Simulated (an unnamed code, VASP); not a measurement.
# Two plane-wave programs on Al

INCAR

```
SYSTEM = Al
PREC = Accurate
ENCUT = 520
EDIFF = 1E-7
ISMEAR = -1
SIGMA = 0.03
LREAL = .False.
LASPH = .True.
NELM = 100
ALGO = Normal
ISIF = 2
LWAVE = .False.
LCHARG = .False.
NBANDS = 8
```

File KPOINTS:

```
Automatic mesh
0
Gamma
  14 14 14
  0 0 0
```

Contents of POSCAR:

```
Al
1.0
    0.0000000000      1.9916090303      1.9916090303
    1.9916090303      0.0000000000      1.9916090303
    1.9916090303      1.9916090303      0.0000000000
Al
1
Direct
    0.0000000000      0.0000000000      0.0000000000
```

Input for the unnamed code:

```yaml
crystal:
  lattice:
    - [0.0, 1.9916090303, 1.9916090303]
    - [1.9916090303, 0.0, 1.9916090303]
    - [1.9916090303, 1.9916090303, 0.0]
  atoms:
    - { symbol: Al, position: [0.0, 0.0, 0.0] }
hamiltonian:
  xc: lda
  pseudopotentials:
    kind: paw
    paw:
      Al: "pseudopotentials/Al.paw"
basis:
  ecutwfc: 420
  fft_grid_basis: typed
kpoints:
  mp_grid: { grid: [14, 14, 14], shift: [0, 0, 0] }
magnetization:
  spin_polarized: false
scf:
  occupations: { method: fermi_dirac, width: 0.03 }
  lower_state_search: "off"
output:
  stress: true
```

Alike in both runs: task single point; functional LDA; k mesh 14 × 14 × 14; occupations fermi-dirac, width 0.03 eV; no spin polarisation.

|  | VASP | unnamed code |
| --- | --- | --- |
| version | VASP 6.6.1 | unnamed code |
| potentials or method | VASP PAW LDA potentials, release 64 (Al), cutoff 520 eV | plane waves (420 eV) with PAW, scalar-relativistic |
| valence electrons in the cell | 3 | 3 |

The unnamed code gave:

- pressure (GPa): -0.2

Estimate VASP's values.

pressure (GPa): -0.1.

LDA's correlation is that of Perdew and Zunger in VASP and of Perdew and Wang (1992) in the unnamed code.

How long it took:

|  | unnamed code | VASP |
| --- | --- | --- |
| wall time | 0.52 s | not given |
| run on | 2 threads | 1 core |
| processor | Arm Neoverse V1 | Intel Xeon 6975P-C |
| launch command | `dft run input.yaml --threads 2 --pin off --max-ram 5120MiB --backend cpu --events-out ev --progress --plain --runs-dir out` | `mpirun -np 1 vasp_std > vasp.out` |

Each time is that of a single run on a host shared with other jobs, which can slow it. A run may also have computed things that aren't shown. The unnamed code was a development build.
